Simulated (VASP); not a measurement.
# In (P-1) in VASP: further runs

Runs on In. Level: PBEsol. Tasks: single point.

Program: VASP 6.6.1. These are calculated values, not measurements. Logs are shortened: lines on timing, memory, paths and dates and some standing lists are left out, and cuts for length are marked.

## (1) The cell of the first run

The typed cell holds 1 atom: a = 3.252 Å, b = 3.243 Å, c = 3.239 Å, α = 109.41°, β = 109.03°, γ = 109.52°.

This isn't the form of In at room conditions, which is tetragonal.

## (2) Single point, PBEsol

Contents of INCAR:

```
ALGO = Normal
EDIFF = 1E-6
ENCUT = 500
GGA = PS
GGA_COMPAT = F
ISIF = 2
ISMEAR = 1
LASPH = T
LCHARG = T
LELF = T
LREAL = F
LVHAR = T
LWAVE = F
NBANDS = 12
NELM = 120
PREC = Accurate
SIGMA = 0.05
```

Contents of KPOINTS:

```
k-points
0
Gamma
  6 6 6
```

Contents of POSCAR:

```
In
1.0
   -1.8654187079      1.8899294234      1.8780096231
    1.8742533834     -1.8728811039      1.8697959791
    1.8705672603      1.8780396730     -1.8609713202
In
1
Direct
    0.0000000000      0.0000000000      0.0000000000
```

Potentials or basis: VASP PAW PBE potentials, release 64 (In_d).

Command:

```sh
$ cat potpaw_PBE.64/In_d/POTCAR > POTCAR
$ mpirun -np 1 vasp_std > vasp.out
```

OUTCAR:

```text
EDIFF = 1E-6
   ENCUT = 500
   GGA = PS
   ISIF = 2
   ISMEAR = 1
   LASPH = T
   LREAL = F
   NELM = 120
   PREC = Accurate

 ion  position               nearest neighbor table
   1  0.000  0.000  0.000-

  LATTYP: Found a triclinic cell.
 ALAT       =     3.2524668062
 B/A-ratio  =     1.6251091569
 C/A-ratio  =     0.9970702599
 COS(alpha) =     0.0019439390
 COS(beta)  =     0.3341426466
 COS(gamma) =     0.8151509869

  Lattice vectors:

 A1 = (   1.8654187079,  -1.8899294234,  -1.8780096231)
 A2 = (   3.7359859682,  -0.0118897504,  -3.7389809433)
 A3 = (   1.8742533834,  -1.8728811039,   1.8697959791)

Analysis of symmetry for initial positions (statically):
=====================================================================
 Subroutine PRICEL returns:
 Original cell was already a primitive cell.

 Routine SETGRP: Setting up the symmetry group for a
 triclinic supercell.

 Subroutine GETGRP returns: Found  2 space group operations
 (whereof  2 operations were pure point group operations)
 out of a pool of  2 trial point group operations.

The static configuration has the point symmetry S_2 .

Analysis of symmetry for dynamics (positions and initial velocities):
=====================================================================
 Subroutine PRICEL returns:
 Original cell was already a primitive cell.

 Routine SETGRP: Setting up the symmetry group for a
 triclinic supercell.

 Subroutine GETGRP returns: Found  2 space group operations
 (whereof  2 operations were pure point group operations)
 out of a pool of  2 trial point group operations.

The dynamic configuration has the point symmetry S_2 .

 Subroutine INISYM returns: Found  2 space group operations
 (whereof  2 operations are pure point group operations),
 and found     1 'primitive' translations

----------------------------------------------------------------------------------------

                                     Primitive cell

  volume of cell :      26.4407

  direct lattice vectors                    reciprocal lattice vectors
    -1.865418708  1.889929423  1.878009623    -0.000989875  0.264195194  0.265623345
     1.874253383 -1.872881104  1.869795979     0.266410341 -0.001567756  0.266201928
     1.870567260  1.878039673 -1.860971320     0.266674712  0.265038868 -0.001834261

  length of vectors
     3.252466806  3.242937924  3.238714119     0.374640950  0.376617040  0.375984531

  position of ions in fractional coordinates (direct lattice)
     0.000000000  0.000000000  0.000000000

  ion indices of the primitive-cell ions
   primitive index   ion index
                 1           1

----------------------------------------------------------------------------------------

 KPOINTS: k-points

Automatic generation of k-mesh.
 Grid dimensions read from file:
 generate k-points for:    6    6    6

 Generating k-lattice:

  Cartesian coordinates                     Fractional coordinates (reciprocal lattice)
    -0.000164979  0.044032532  0.044270558     0.166666667 -0.000000000  0.000000000
     0.044401724 -0.000261293  0.044366988     0.000000000  0.166666667 -0.000000000
     0.044445785  0.044173145 -0.000305710    -0.000000000  0.000000000  0.166666667

  Length of vectors
     0.062440158  0.062769507  0.062664089

  Shift w.r.t. Gamma in fractional coordinates (k-lattice)
     0.000000000  0.000000000  0.000000000

 Subroutine IBZKPT returns following result:
 ===========================================

 Found    112 irreducible k-points:

 Following reciprocal coordinates:
            Coordinates               Weight
  0.000000  0.000000  0.000000      1.000000
  0.166667 -0.000000  0.000000      2.000000
  0.333333  0.000000  0.000000      2.000000
  0.500000 -0.000000  0.000000      1.000000
  0.000000  0.166667  0.000000      2.000000
  0.166667  0.166667  0.000000      2.000000
[... 16 lines left out ...]
  0.333333 -0.000000  0.166667      2.000000
  0.500000  0.000000  0.166667      2.000000
 [... further k-points ...]
   k-points           NKPTS =    112   k-points in BZ     NKDIM =    112   number of bands    NBANDS=     12
   number of dos      NEDOS =    301   number of ions     NIONS =      1
   total plane-waves  NPLWV =  13824
   dimension x,y,z NGX =    24 NGY =   24 NGZ =   24
   dimension x,y,z NGXF=    48 NGYF=   48 NGZF=   48
   ions per type =               1
   NGX,Y,Z   is equivalent  to a cutoff of  12.27, 12.30, 12.32 a.u.
   NGXF,Y,Z  is equivalent  to a cutoff of  24.53, 24.61, 24.64 a.u.
 SYSTEM =  unknown system
   PREC   = accura    normal or accurate (medium, high low for compatibility)
   ISTART =      0    job   : 0-new  1-cont  2-samecut
   ICHARG =      2    charge: 1-file 2-atom 10-const
   ISPIN  =      1    spin polarized calculation?
   LNONCOLLINEAR =      F non collinear calculations
   LSORBIT =      F    spin-orbit coupling
   LASPH  =      T    aspherical Exc in radial PAW
   ENCUT  =  500.0 eV  36.75 Ry    6.06 a.u.   5.93  5.91  5.90*2*pi/ulx,y,z
   NELM   =    120;   NELMIN=  2; NELMDL= -5     # of ELM steps
   EDIFF  = 0.1E-05   stopping-criterion for ELM
   LREAL  =      F    real-space projection
   EDIFFG = 0.1E-04   stopping-criterion for IOM
   NSW    =      0    number of steps for IOM
   IBRION =     -1    ionic relax: 0-MD 1-quasi-New 2-CG
   NFREE  =      0    steps in history (QN), initial steepest desc. (CG)
   ISIF   =      2    stress and relaxation
   ISYM   =      2    0-nonsym 1-usesym 2-fastsym
   POTIM  = 0.5000    time-step for ionic-motion
   TEBEG  =    0.0;   TEEND  =   0.0 temperature during run
   PSTRESS=    0.0 pullay stress
   NELECT =      13.0000    total number of electrons
   NUPDOWN=      -1.0000    fix difference up-down
   EMIN   =  10.00;   EMAX   =-10.00  energy-range for DOS
   EFERMI =   0.00;   METHOD = LEGACY
   ISMEAR =     1;   SIGMA  =   0.05  broadening in eV -4-tet -1-fermi 0-gaus
   EFERMI_NEDOS =   21; number of points for ismear=-14 and -15
   IALGO  =     38    algorithm
   IMIX   =      4    mixing-type and parameters
     AMIX     =   0.40;   BMIX     =  1.00
     AMIX_MAG =   1.60;   BMIX_MAG =  1.00
  volume/ion in A,a.u.               =      26.44       178.43
  Fermi-wavevector in a.u.,A,eV,Ry     =   1.292106  2.441727 22.715448  1.669538
  Thomas-Fermi vector in A             =   2.423835
   LORBIT       =      0    0 simple, 1 ext, 2 COOP (PROOUT), +10 PAW based schemes
   GGA     = PS    functional components
   LHFCALC =     F    Hartree Fock is set to
   AEXX    =    0.0000 exact exchange contribution
   IVDW    =     0    specifies the selected vdW correction
   LEPSILON=     F    determine dielectric tensor
   LRPA    =     F    only Hartree local field effects (RPA)
 non-spin polarized calculation
 Methfessel and Paxton  Order N= 1 SIGMA  =   0.05
  energy-cutoff  :      500.00
  volume of cell :       26.44
 maximum number of plane-waves:       682
   NGX = 11   NGY = 11   NGZ = 11

 number of electron      13.0000000 magnetization

 Free energy of the ion-electron system (eV)
  ---------------------------------------------------
  ext. energy  EPLUGINS =         0.00000000
  ---------------------------------------------------
  free energy    TOTEN  =        -2.99471051 eV

  energy without entropy =       -2.99462583  energy(sigma->0) =       -2.99468228

 E-fermi :   7.0951     XC(G=0): -10.3606

 val. band max:        7.0864602593   @ k =  -0.3333   0.1667   0.5000
 cond. band min:       7.1101648162   @ k =   0.5000  -0.1667   0.3333
 fundamental gap:      0.0237045569
 Fermi energy:         7.0950646538

 k-point     1 :       0.0000    0.0000    0.0000
  band No.  band energies     occupation
      1      -7.3690      2.00000
      2      -7.3640      2.00000
      3      -7.3531      2.00000
      4      -7.0897      2.00000
      5      -7.0870      2.00000
      6      -2.2547      2.00000
      7      18.0691      0.00000
      8      18.2348      0.00000
      9      18.2938      0.00000
     10      20.1328      0.00000
     11      20.2167      0.00000
     12      20.2981      0.00000

 k-point     2 :       0.1667   -0.0000    0.0000
  band No.  band energies     occupation
      1      -7.3926      2.00000
      2      -7.3480      2.00000
      3      -7.2516      2.00000
      4      -7.1105      2.00000
      5      -7.0895      2.00000
      6      -1.6190      2.00000
      7      13.6259      0.00000
      8      16.2042      0.00000
      9      16.9473      0.00000
     10      18.6624      0.00000
     11      18.8954      0.00000
     12      20.4782      0.00000

 k-point     3 :       0.3333    0.0000    0.0000
  band No.  band energies     occupation
      1      -7.4456      2.00000
      2      -7.3682      2.00000
      3      -7.1161      2.00000
      4      -7.0896      2.00000
      5      -7.0373      2.00000
      6       0.3237      2.00000
      7       8.1370      0.00000
      8      14.0077      0.00000
      9      15.2252      0.00000
     10      17.7097      0.00000
     11      17.7609      0.00000
     12      22.3764      0.00000
[... 286 lines left out ...]
 k-point    23 :       0.3333   -0.0000    0.1667
  band No.  band energies     occupation
      1      -7.4331      2.00000
      2      -7.3376      2.00000
      3      -7.1189      2.00000
      4      -7.1085      2.00000
      5      -6.9983      2.00000
      6       2.2301      2.00000
      7       6.2570      2.00000
      8      10.2731      0.00000
      9      13.8168      0.00000
     10      18.6138      0.00000
     11      21.4954      0.00000
     12      22.0546      0.00000

 k-point    24 :       0.5000    0.0000    0.1667
  band No.  band energies     occupation
      1      -7.4341      2.00000
      2      -7.3386      2.00000
      3      -7.1213      2.00000
      4      -7.1071      2.00000
      5      -6.9940      2.00000
      6       2.2749      2.00000
      7       6.1930      2.00000
      8      10.3132      0.00000
      9      13.8119      0.00000
     10      18.6027      0.00000
     11      21.3719      0.00000
     12      21.9819      0.00000

 [... further k-points ...]

------------------------ aborting loop because EDIFF is reached ----------------------------------------

  FORCE on cell =-STRESS in cart. coord.  units (eV):
  Direction    XX          YY          ZZ          XY          YZ          ZX
  --------------------------------------------------------------------------------------
  -------------------------------------------------------------------------------------
  Total       -0.3710722     -0.2765416     -0.2594455      0.0006149      0.0495106     -0.0507287
  in kB      -22.4851467    -16.7570568    -15.7211179      0.0372620      3.0000985     -3.0739085
  external PRESSURE =     -18.3211071 kB  Pullay stress =       0.0000000 kB

 VOLUME and BASIS-vectors are now :
 -----------------------------------------------------------------------------
  energy-cutoff  :      500.00
  volume of cell :       26.44
      direct lattice vectors                 reciprocal lattice vectors
    -1.865418708  1.889929423  1.878009623    -0.000989875  0.264195194  0.265623345
     1.874253383 -1.872881104  1.869795979     0.266410341 -0.001567756  0.266201928
     1.870567260  1.878039673 -1.860971320     0.266674712  0.265038868 -0.001834261

 POSITION                                       TOTAL-FORCE (eV/Angst)
 -----------------------------------------------------------------------------------
      0.00000      0.00000      0.00000         0.000000      0.000000     -0.000000
 -----------------------------------------------------------------------------------
    total drift:                                0.000000      0.000000     -0.000000

  FREE ENERGIE OF THE ION-ELECTRON SYSTEM (eV)
  ---------------------------------------------------
  free  energy   TOTEN  =        -2.9947105065 eV

  energy  without entropy=       -2.9946258317  energy(sigma->0) =       -2.99468228
```

Wall time 11 s (1 thread of Intel Xeon (Emerald Rapids), shared host); peak memory 0.16 GiB.

Results:

```
Free energy            : -2.9947 eV
Pressure               : -1.8 GPa
Band gap on the k mesh : zero (an odd number of electrons rules out a gap without spin polarisation)
```

Stress tensor (GPa, compression positive):
```
-2.25  0.00 -0.31
 0.00 -1.68  0.30
-0.31  0.30 -1.57
```

Levels at points of the mesh, in eV from the Fermi level:
```tsv
k point	band 2	band 3	band 4	band 5	band 6	band 7	band 8	band 9	band 10	band 11
(0.00, 0.00, 0.00)	-14.46	-14.45	-14.18	-14.18	-9.35	10.97	11.14	11.20	13.04	13.12
(0.50, 0.00, 0.00)	-14.50	-14.20	-14.18	-14.02	-3.89	-3.06	6.09	7.50	10.27	10.34
(0.00, 0.50, 0.00)	-14.50	-14.19	-14.18	-14.02	-3.81	-3.02	5.97	7.37	10.11	10.25
(0.50, 0.50, 0.00)	-14.49	-14.20	-14.19	-14.01	-3.79	-3.02	5.98	7.45	10.07	10.38
(0.00, 0.00, 0.50)	-14.50	-14.20	-14.18	-14.02	-3.84	-3.03	6.03	7.46	10.20	10.31
(0.50, 0.00, 0.50)	-14.50	-14.20	-14.18	-14.01	-3.74	-2.99	5.89	7.35	10.00	10.26
(0.00, 0.50, 0.50)	-14.49	-14.21	-14.19	-14.00	-3.74	-3.00	5.96	7.43	10.12	10.29
(0.50, 0.50, 0.50)	-14.56	-14.07	-14.05	-14.04	1.06	1.30	1.41	1.45	5.37	5.44
```

Caveat: the k points lie up to 0.39 Å⁻¹ apart, too coarse for converged energies and pressures of a metal; the PAW data sets were made with another functional, which shifts forces and pressure a little; spin-orbit coupling is left out, which moves the levels of the heavy elements.

## (3) Single point, PBEsol

This run uses another cell than the first one, of 26.31 Å³/atom.

Contents of INCAR:

```
SYSTEM = In
  ALGO = Normal
  EDIFF = 1E-6
  ENCUT = 500
  GGA = PS
  GGA_COMPAT = .False.
  ISIF = 2
  ISMEAR = 1
  LASPH = .True.
  LCHARG = .False.
  LREAL = .False.
  LWAVE = .False.
  NBANDS = 12
  NELM = 120
  PREC = Accurate
  SIGMA = 0.05
```

Contents of KPOINTS:

```
k-points
0
Gamma
  6 6 6
  0 0 0
```

Contents of POSCAR:

```
In
1.0
   -1.8623200000      1.8867900000      1.8748900000
    1.8711400000     -1.8697700000      1.8666900000
    1.8674600000      1.8749200000     -1.8578800000
In
1
Direct
    0.0000000000      0.0000000000      0.0000000000
```

Potentials or basis: VASP PAW PBE potentials, release 64 (In_d).

Command:

```sh
$ cat potpaw_PBE.64/In_d/POTCAR > POTCAR
$ mpirun -np 1 vasp_std > vasp.out
```

It took 17 s on 1 thread of Intel Xeon (Emerald Rapids), shared host; peak memory 0.16 GiB.

The run converged. Its results:

- Free energy: -2.9961 eV
- Pressure: -1.6 GPa
- Band gap on the k mesh: zero (an odd number of electrons rules out a gap without spin polarisation)

Stress tensor (GPa, compression positive):
```
-2.06  0.00 -0.31
 0.00 -1.48  0.30
-0.31  0.30 -1.37
```

Levels at points of the mesh, in eV from the Fermi level:
```
           k point  band 3  band 4  band 5  band 6  band 7  band 8  band 9  band 10
(0.00, 0.00, 0.00)  -14.46  -14.19  -14.19   -9.39   11.03   11.19   11.25    13.05
(0.50, 0.00, 0.00)  -14.20  -14.19  -14.02   -3.90   -3.08    6.11    7.51    10.29
(0.00, 0.50, 0.00)  -14.20  -14.18  -14.02   -3.82   -3.04    5.99    7.39    10.13
(0.50, 0.50, 0.00)  -14.21  -14.19  -14.01   -3.79   -3.04    6.00    7.47    10.10
(0.00, 0.00, 0.50)  -14.20  -14.19  -14.02   -3.84   -3.06    6.05    7.48    10.23
(0.50, 0.00, 0.50)  -14.20  -14.19  -14.01   -3.74   -3.02    5.91    7.36    10.03
(0.00, 0.50, 0.50)  -14.21  -14.20  -14.01   -3.75   -3.02    5.98    7.45    10.15
(0.50, 0.50, 0.50)  -14.07  -14.06  -14.05    1.10    1.30    1.40    1.45     5.38
```

Caveat: the k points lie up to 0.40 Å⁻¹ apart, too coarse for converged energies and pressures of a metal; the PAW data sets were made with another functional, which shifts forces and pressure a little; spin-orbit coupling is left out, which moves the levels of the heavy elements.

## (4) Single point, PBEsol

This run uses another cell than the first one, of 26.18 Å³/atom.

Contents of INCAR:

```
SYSTEM = In
PREC = Accurate
ENCUT = 500
EDIFF = 1E-6
ISMEAR = 1
SIGMA = 0.05
LREAL = .FALSE.
LASPH = .TRUE.
NELM = 120
ALGO = Normal
ISIF = 2
LWAVE = .FALSE.
LCHARG = .FALSE.
GGA = PS
NBANDS = 12
GGA_COMPAT = .FALSE.
```

Contents of KPOINTS:

```
regular mesh
0
G
  6 6 6
  0 0 0
```

Contents of POSCAR:

```
In
1.0
   -1.8592109458      1.8836400943      1.8717599608
    1.8680162212     -1.8666485084      1.8635736503
    1.8643423648      1.8717899107     -1.8547783582
In
1
Direct
    0.0000000000      0.0000000000      0.0000000000
```

Command:

```sh
$ cat potpaw_PBE.64/In_d/POTCAR > POTCAR
$ mpirun -np 1 vasp_std > vasp.out
```

Run time: 13 s. Hardware: 1 thread of Intel Xeon (Emerald Rapids), shared host; peak memory 0.16 GiB.

The run converged. Its results:

* Free energy: -2.9973 eV
* Pressure: -1.4 GPa
* Band gap on the k mesh: zero (an odd number of electrons rules out a gap without spin polarisation)

Stress tensor (GPa, compression positive):
```
-1.86  0.00 -0.32
 0.00 -1.27  0.30
-0.32  0.30 -1.17
```

Levels at points of the mesh, in eV from the Fermi level:
```csv
k point,band 4,band 5,band 6,band 7,band 8,band 9
"(0.00, 0.00, 0.00)",-14.19,-14.19,-9.42,11.08,11.24,11.30
"(0.50, 0.00, 0.00)",-14.19,-14.03,-3.90,-3.11,6.13,7.53
"(0.00, 0.50, 0.00)",-14.19,-14.02,-3.82,-3.07,6.01,7.41
"(0.50, 0.50, 0.00)",-14.20,-14.02,-3.80,-3.06,6.02,7.48
"(0.00, 0.00, 0.50)",-14.19,-14.02,-3.84,-3.08,6.07,7.49
"(0.50, 0.00, 0.50)",-14.19,-14.01,-3.74,-3.04,5.93,7.38
"(0.00, 0.50, 0.50)",-14.20,-14.01,-3.75,-3.05,6.00,7.46
"(0.50, 0.50, 0.50)",-14.06,-14.05,1.13,1.29,1.40,1.44
```

Caveat: the k points lie up to 0.40 Å⁻¹ apart, too coarse for converged energies and pressures of a metal; the PAW data sets were made with another functional, which shifts forces and pressure a little; spin-orbit coupling is left out, which moves the levels of the heavy elements.

## (5) The runs side by side

```tsv
cell	gap on the mesh (eV)	pressure (GPa)
a = 3.252, b = 3.243, c = 3.239 Å, angles 109.4, 109.0, 109.5°, 1 atom	none	-1.8
a = 3.247, b = 3.238, c = 3.233 Å, angles 109.4, 109.0, 109.5°, 1 atom	none	-1.6
a = 3.242, b = 3.232, c = 3.228 Å, angles 109.4, 109.0, 109.5°, 1 atom	none	-1.4
```

Alike in all rows: task single point; level PBEsol; potentials or basis VASP PAW PBE potentials, release 64 (In_d); no spin polarisation; k mesh 6 × 6 × 6; cutoff (eV) 500; smearing methfessel-paxton 0.05 eV.

Caveats: all runs use coarse meshes; the PAW data sets were made with another functional, which shifts forces and pressure a little; spin-orbit coupling is left out, which moves the levels of the heavy elements.

Absolute energies hang on the potentials; compare differences alone.

The gap in the log of VASP goes by the Fermi energy; the results here count the filled bands.